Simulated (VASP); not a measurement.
# GaN (F-43m) in VASP: single point with LDA

Aim: the single point of GaN with LDA.

Everything below comes from runs of VASP 6.6.1. Logs are shortened: lines on timing, memory, paths and dates and some standing lists are left out, and cuts for length are marked.

## Step 1: The cell of the first run

Symmetry: F-43m, No. 216, cubic system. The conventional cell has a = 4.455 Å, b = 4.455 Å, c = 4.455 Å, α = 90.00°, β = 90.00°, γ = 90.00°. Within 2.6 Å of Ga (site symmetry -43m) lie 4 N at 1.93 Å. N (site symmetry -43m) has 4 Ga at 1.93 Å within 2.6 Å.

## Step 2: Single point, LDA

The input, INCAR:

```
SYSTEM = GaN
PREC = Accurate
ENCUT = 600
EDIFF = 1E-6
ISMEAR = 0
SIGMA = 0.02
LREAL = .FALSE.
LASPH = .TRUE.
NELM = 120
ALGO = Normal
ISIF = 2
LWAVE = .FALSE.
LCHARG = .TRUE.
GGA = CA
LELF = .TRUE.
LVHAR = .TRUE.
NBANDS = 16
GGA_COMPAT = .FALSE.
```

The input, KPOINTS:

```
regular mesh
0
G
  10 10 10
  0 0 0
```

The input, POSCAR:

```
GaN
1.0
    0.0000000000      2.2277008239      2.2277008239
    2.2277008239      0.0000000000      2.2277008239
    2.2277008239      2.2277008239      0.0000000000
Ga N
1 1
Direct
    0.0000000000      0.0000000000      0.0000000000
    0.2500000000      0.2500000000      0.2500000000
```

Potentials or basis: VASP PAW LDA potentials, release 64 (Ga_d, N).

The run is started by

```
cat potpaw_LDA.64/Ga_d/POTCAR potpaw_LDA.64/N/POTCAR > POTCAR
mpirun -np 1 vasp_std > vasp.out
```

OUTCAR:

```text
SYSTEM = GaN
   PREC = Accurate
   ENCUT = 600
   EDIFF = 1E-6
   ISMEAR = 0
   LREAL = .FALSE.
   LASPH = .TRUE.
   NELM = 120
   ISIF = 2
   GGA = CA

 ion  position               nearest neighbor table
   1  0.000  0.000  0.000-   2 1.93   2 1.93   2 1.93   2 1.93
   2  0.250  0.250  0.250-   1 1.93   1 1.93   1 1.93   1 1.93

  LATTYP: Found a face centered cubic cell.
 ALAT       =     4.4554016478

  Lattice vectors:

 A1 = (   0.0000000000,   2.2277008239,   2.2277008239)
 A2 = (   2.2277008239,   0.0000000000,   2.2277008239)
 A3 = (   2.2277008239,   2.2277008239,   0.0000000000)

Analysis of symmetry for initial positions (statically):
=====================================================================
 Subroutine PRICEL returns:
 Original cell was already a primitive cell.

 Routine SETGRP: Setting up the symmetry group for a
 face centered cubic supercell.

 Subroutine GETGRP returns: Found 24 space group operations
 (whereof 24 operations were pure point group operations)
 out of a pool of 48 trial point group operations.

The static configuration has the point symmetry T_d .

Analysis of symmetry for dynamics (positions and initial velocities):
=====================================================================
 Subroutine PRICEL returns:
 Original cell was already a primitive cell.

 Routine SETGRP: Setting up the symmetry group for a
 face centered cubic supercell.

 Subroutine GETGRP returns: Found 24 space group operations
 (whereof 24 operations were pure point group operations)
 out of a pool of 48 trial point group operations.

The dynamic configuration has the point symmetry T_d .

 Subroutine INISYM returns: Found 24 space group operations
 (whereof 24 operations are pure point group operations),
 and found     1 'primitive' translations

----------------------------------------------------------------------------------------

                                     Primitive cell

  volume of cell :      22.1106

  direct lattice vectors                    reciprocal lattice vectors
     0.000000000  2.227700824  2.227700824    -0.224446656  0.224446656  0.224446656
     2.227700824  0.000000000  2.227700824     0.224446656 -0.224446656  0.224446656
     2.227700824  2.227700824  0.000000000     0.224446656  0.224446656 -0.224446656

  length of vectors
     3.150444718  3.150444718  3.150444718     0.388753011  0.388753011  0.388753011

  position of ions in fractional coordinates (direct lattice)
     0.000000000  0.000000000  0.000000000
     0.250000000  0.250000000  0.250000000

  ion indices of the primitive-cell ions
   primitive index   ion index
                 1           1
                 2           2

----------------------------------------------------------------------------------------

 KPOINTS: regular mesh

Automatic generation of k-mesh.
 Grid dimensions read from file:
 generate k-points for:   10   10   10

 Generating k-lattice:

  Cartesian coordinates                     Fractional coordinates (reciprocal lattice)
    -0.022444666  0.022444666  0.022444666     0.100000000  0.000000000  0.000000000
     0.022444666 -0.022444666  0.022444666     0.000000000  0.100000000  0.000000000
     0.022444666  0.022444666 -0.022444666     0.000000000  0.000000000  0.100000000

  Length of vectors
     0.038875301  0.038875301  0.038875301

  Shift w.r.t. Gamma in fractional coordinates (k-lattice)
     0.000000000  0.000000000  0.000000000

 Subroutine IBZKPT returns following result:
 ===========================================

 Found     47 irreducible k-points:

 Following reciprocal coordinates:
            Coordinates               Weight
  0.000000  0.000000  0.000000      1.000000
  0.100000  0.000000  0.000000      8.000000
  0.200000  0.000000  0.000000      8.000000
  0.300000  0.000000  0.000000      8.000000
  0.400000  0.000000  0.000000      8.000000
  0.500000  0.000000  0.000000      4.000000
[... 16 lines left out ...]
  0.300000  0.300000  0.000000      6.000000
  0.400000  0.300000  0.000000     24.000000
 [... further k-points ...]
   k-points           NKPTS =     47   k-points in BZ     NKDIM =     47   number of bands    NBANDS=     16
   number of dos      NEDOS =    301   number of ions     NIONS =      2
   total plane-waves  NPLWV =  21952
   dimension x,y,z NGX =    28 NGY =   28 NGZ =   28
   dimension x,y,z NGXF=    56 NGYF=   56 NGZF=   56
   ions per type =               1   1
   NGX,Y,Z   is equivalent  to a cutoff of  14.78, 14.78, 14.78 a.u.
   NGXF,Y,Z  is equivalent  to a cutoff of  29.55, 29.55, 29.55 a.u.
 SYSTEM =  GaN
   PREC   = accura    normal or accurate (medium, high low for compatibility)
   ISTART =      0    job   : 0-new  1-cont  2-samecut
   ICHARG =      2    charge: 1-file 2-atom 10-const
   ISPIN  =      1    spin polarized calculation?
   LNONCOLLINEAR =      F non collinear calculations
   LSORBIT =      F    spin-orbit coupling
   LASPH  =      T    aspherical Exc in radial PAW
   ENCUT  =  600.0 eV  44.10 Ry    6.64 a.u.   6.29  6.29  6.29*2*pi/ulx,y,z
   NELM   =    120;   NELMIN=  2; NELMDL= -5     # of ELM steps
   EDIFF  = 0.1E-05   stopping-criterion for ELM
   LREAL  =      F    real-space projection
[... 7 lines left out ...]
   TEBEG  =    0.0;   TEEND  =   0.0 temperature during run
   PSTRESS=    0.0 pullay stress
   NELECT =      18.0000    total number of electrons
   NUPDOWN=      -1.0000    fix difference up-down
   EMIN   =  10.00;   EMAX   =-10.00  energy-range for DOS
   EFERMI =   0.00;   METHOD = LEGACY
   ISMEAR =     0;   SIGMA  =   0.02  broadening in eV -4-tet -1-fermi 0-gaus
   EFERMI_NEDOS =   21; number of points for ismear=-14 and -15
   IALGO  =     38    algorithm
   IMIX   =      4    mixing-type and parameters
     AMIX     =   0.40;   BMIX     =  1.00
     AMIX_MAG =   1.60;   BMIX_MAG =  1.00
  volume/ion in A,a.u.               =      11.06        74.60
  Fermi-wavevector in a.u.,A,eV,Ry     =   1.528617  2.888668 31.792342  2.336671
  Thomas-Fermi vector in A             =   2.636351
   LORBIT       =      0    0 simple, 1 ext, 2 COOP (PROOUT), +10 PAW based schemes
   GGA     = CA    functional components
   LHFCALC =     F    Hartree Fock is set to
   AEXX    =    0.0000 exact exchange contribution
   IVDW    =     0    specifies the selected vdW correction
   LEPSILON=     F    determine dielectric tensor
   LRPA    =     F    only Hartree local field effects (RPA)
 non-spin polarized calculation
 Gauss-broadening in eV      SIGMA  =   0.02
  energy-cutoff  :      600.00
  volume of cell :       22.11
 maximum number of plane-waves:       754
 NGX is ok and might be reduce to    28

 number of electron      18.0000001 magnetization

 Free energy of the ion-electron system (eV)
  ---------------------------------------------------
  ext. energy  EPLUGINS =         0.00000000
  ---------------------------------------------------
  free energy    TOTEN  =       -13.94409870 eV

  energy without entropy =      -13.94409870  energy(sigma->0) =      -13.94409870

 E-fermi :   5.6251     XC(G=0): -12.3037

 val. band max:        5.4190178364   @ k =   0.0000   0.0000   0.0000
 cond. band min:       7.3909788006   @ k =   0.0000   0.0000   0.0000
 fundamental gap:      1.9719609642
 Fermi energy:         5.6251090731

 k-point     1 :       0.0000    0.0000    0.0000
  band No.  band energies     occupation
      1     -10.6889      2.00000
      2      -8.1720      2.00000
      3      -8.1720      2.00000
      4      -8.1720      2.00000
      5      -7.8177      2.00000
      6      -7.8177      2.00000
[... 8 lines left out ...]
     15      24.3617      0.00000
     16      24.3617      0.00000

 k-point     2 :       0.1000    0.0000    0.0000
  band No.  band energies     occupation
      1     -10.5693      2.00000
      2      -8.1569      2.00000
      3      -8.1569      2.00000
      4      -8.1340      2.00000
      5      -7.8192      2.00000
      6      -7.8192      2.00000
[... 8 lines left out ...]
     15      23.0799      0.00000
     16      23.0799      0.00000

 k-point     3 :       0.2000    0.0000    0.0000
  band No.  band energies     occupation
      1     -10.2675      2.00000
      2      -8.1221      2.00000
      3      -8.1221      2.00000
      4      -7.9681      2.00000
      5      -7.8181      2.00000
      6      -7.8181      2.00000
[... 8 lines left out ...]
     15      22.3046      0.00000
     16      22.3046      0.00000

 k-point     4 :       0.3000    0.0000    0.0000
  band No.  band energies     occupation
      1      -9.9497      2.00000
      2      -8.0913      2.00000
      3      -8.0913      2.00000
      4      -7.8032      2.00000
      5      -7.8032      2.00000
      6      -7.5427      2.00000
[... 8 lines left out ...]
     15      22.8131      0.00000
     16      22.8131      0.00000

 k-point     5 :       0.4000    0.0000    0.0000
  band No.  band energies     occupation
      1      -9.7655      2.00000
      2      -8.0781      2.00000
      3      -8.0781      2.00000
      4      -7.7782      2.00000
      5      -7.7782      2.00000
      6      -6.8602      2.00000
[... 8 lines left out ...]
     15      24.2576      0.00000
     16      24.2576      0.00000

 k-point     6 :       0.5000    0.0000    0.0000
  band No.  band energies     occupation
      1      -9.7139      2.00000
      2      -8.0758      2.00000
      3      -8.0758      2.00000
      4      -7.7657      2.00000
      5      -7.7657      2.00000
      6      -6.4388      2.00000
[... 8 lines left out ...]
     15      25.2907      0.00000
     16      25.2907      0.00000
[... 267 lines left out ...]
 k-point    21 :      -0.3000    0.2000    0.0000
  band No.  band energies     occupation
      1      -9.6912      2.00000
      2      -8.0667      2.00000
      3      -8.0163      2.00000
      4      -7.8258      2.00000
      5      -7.8247      2.00000
      6      -6.7208      2.00000
[... 8 lines left out ...]
     15      22.8784      0.00000
     16      26.2919      0.00000

 k-point    22 :      -0.2000    0.2000    0.0000
  band No.  band energies     occupation
      1      -9.8523      2.00000
      2      -8.0745      2.00000
      3      -8.0568      2.00000
      4      -7.8432      2.00000
      5      -7.8369      2.00000
      6      -7.3466      2.00000
[... 8 lines left out ...]
     15      22.9176      0.00000
     16      26.2098      0.00000

 k-point    23 :       0.3000    0.3000    0.0000
  band No.  band energies     occupation
      1      -9.7609      2.00000
      2      -8.0190      2.00000
      3      -7.9622      2.00000
      4      -7.9622      2.00000
      5      -7.7620      2.00000
      6      -7.3308      2.00000
[... 8 lines left out ...]
     15      27.7312      0.00000
     16      28.3185      0.00000

 k-point    24 :       0.4000    0.3000    0.0000
  band No.  band energies     occupation
      1      -9.6413      2.00000
      2      -8.0375      2.00000
      3      -7.9249      2.00000
      4      -7.9235      2.00000
      5      -7.7508      2.00000
      6      -6.8260      2.00000
[... 8 lines left out ...]
     15      28.1207      0.00000
     16      28.1545      0.00000

 [... further k-points ...]
[... 5 lines left out ...]
  --------------------------------------------------------------------------------------
  -------------------------------------------------------------------------------------
  Total        0.1401893      0.1401893      0.1401893     -0.0000000     -0.0000000     -0.0000000
  in kB       10.1583859     10.1583859     10.1583859     -0.0000000     -0.0000000     -0.0000000
  external PRESSURE =      10.1583859 kB  Pullay stress =       0.0000000 kB

 VOLUME and BASIS-vectors are now :
 -----------------------------------------------------------------------------
  energy-cutoff  :      600.00
  volume of cell :       22.11
      direct lattice vectors                 reciprocal lattice vectors
     0.000000000  2.227700824  2.227700824    -0.224446656  0.224446656  0.224446656
     2.227700824  0.000000000  2.227700824     0.224446656 -0.224446656  0.224446656
     2.227700824  2.227700824  0.000000000     0.224446656  0.224446656 -0.224446656

 POSITION                                       TOTAL-FORCE (eV/Angst)
 -----------------------------------------------------------------------------------
      0.00000      0.00000      0.00000        -0.000000     -0.000000     -0.000000
      1.11385      1.11385      1.11385         0.000000      0.000000      0.000000
 -----------------------------------------------------------------------------------
    total drift:                               -0.000000     -0.000000      0.000000

  FREE ENERGIE OF THE ION-ELECTRON SYSTEM (eV)
  ---------------------------------------------------
  free  energy   TOTEN  =       -13.9440987037 eV

  energy  without entropy=      -13.9440987037  energy(sigma->0) =      -13.94409870
```

It took 39 s on 1 thread of Intel Xeon 8481C, shared host; peak memory 0.15 GiB.

What came out:

- Free energy: -13.9441 eV
- Pressure: 1.0 GPa
- Band gap on the k mesh: 1.97 eV
